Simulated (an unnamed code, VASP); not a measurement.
# Two plane-wave programs on Ta2SiO3

INCAR

```
PREC = Accurate
ENCUT = 600
EDIFF = 1E-6
ISMEAR = 0
SIGMA = 0.1
LREAL = False
LASPH = True
NELM = 80
ALGO = Normal
ISIF = 3
LWAVE = False
LCHARG = False
GGA = PE
IBRION = 2
NSW = 90
EDIFFG = -0.04
```

File KPOINTS:

```
regular mesh
0
Gamma
  6 6 6
```

POSCAR

```
Ta2SiO3
1.0
    2.4098020400      1.3912998600      3.7743803900
   -2.4098020400      1.3912998600      3.7743803900
    0.0000000000     -2.7825997100      3.7743803900
Ta Si O
2 1 3
Direct
    0.6265445900      0.6265445900      0.6265445900
    0.3734554100      0.3734554100      0.3734554100
    0.0000000000      0.0000000000      0.0000000000
    0.0000000000      0.5000000000      0.0000000000
    0.5000000000      0.0000000000      0.0000000000
    0.0000000000      0.0000000000      0.5000000000
```

Input for the unnamed code:

```yaml
crystal:
  lattice:
    - [2.40980204, 1.39129986, 3.77438039]
    - [-2.40980204, 1.39129986, 3.77438039]
    - [0.0, -2.78259971, 3.77438039]
  atoms:
    - { symbol: Ta, position: [0.62654459, 0.62654459, 0.62654459] }
    - { symbol: Ta, position: [0.37345541, 0.37345541, 0.37345541] }
    - { symbol: Si, position: [0.0, 0.0, 0.0] }
    - { symbol: O, position: [0.0, 0.5, 0.0] }
    - { symbol: O, position: [0.5, 0.0, 0.0] }
    - { symbol: O, position: [0.0, 0.0, 0.5] }
basis:
  ecutwfc: 420
kpoints:
  mp_grid: { grid: [6, 6, 6] }
hamiltonian:
  xc: pbe
scf:
  occupations: { method: gaussian, width: 0.1 }
  lower_state_search: "off"
output:
  forces: true
  stress: true
  eigenvalues: true
relax:
  adjacent_minimum: "off"
  f_tol: 0.04
  max_steps: 70
  cell: { stress_tol: 0.4 }
```

Change from the starting cell: species swapped into the Hf2Al3Ni type (R-3m, No. 166).

Alike in both runs: task relaxation of cell and atoms; functional PBE; k mesh 6 × 6 × 6; occupations gaussian, width 0.1 eV; no spin polarisation.

|  | VASP | unnamed code |
| --- | --- | --- |
| version | VASP 6.6.1 | unnamed code |
| potentials or method | VASP PAW PBE potentials, release 64 (Ta_pv, Si, O), cutoff 600 eV | scalar-relativistic, plane waves, PAW |
| valence electrons in the cell | 44 | 48 |

```csv
,VASP,unnamed code,unnamed code less VASP
"gap on the k mesh at the Fermi level, each at its own relaxed structure (eV)",none,none,-
relaxed volume (Å³/atom),16.08,16.32,+0.237
relaxed cell length with the largest relative difference (Å),5.469,5.542,+0.0732
```

A gap of «none» marks a metal or a gap that the smearing closes. VASP's potentials hold 44 valence electrons a cell and the unnamed code's 48, so a difference there can come from the potentials and not from the codes.

Spin-orbit coupling is off throughout. Noted on VASP's run: the volume moved by over 15 %.

Run times:

- unnamed code: 78 s of wall time on 1 thread of an AMD EPYC 7R43 (Zen 3), started by `dft run input.yaml --threads 1 --pin off --max-ram 2560MiB --backend cpu --events-out ev --progress --plain --runs-dir out`.

Each time is that of a single run on a host shared with other jobs, which can slow it. The unnamed code's time covers its whole relaxation, of 22 steps. The unnamed code was a development build. These times show the scale of the cost.
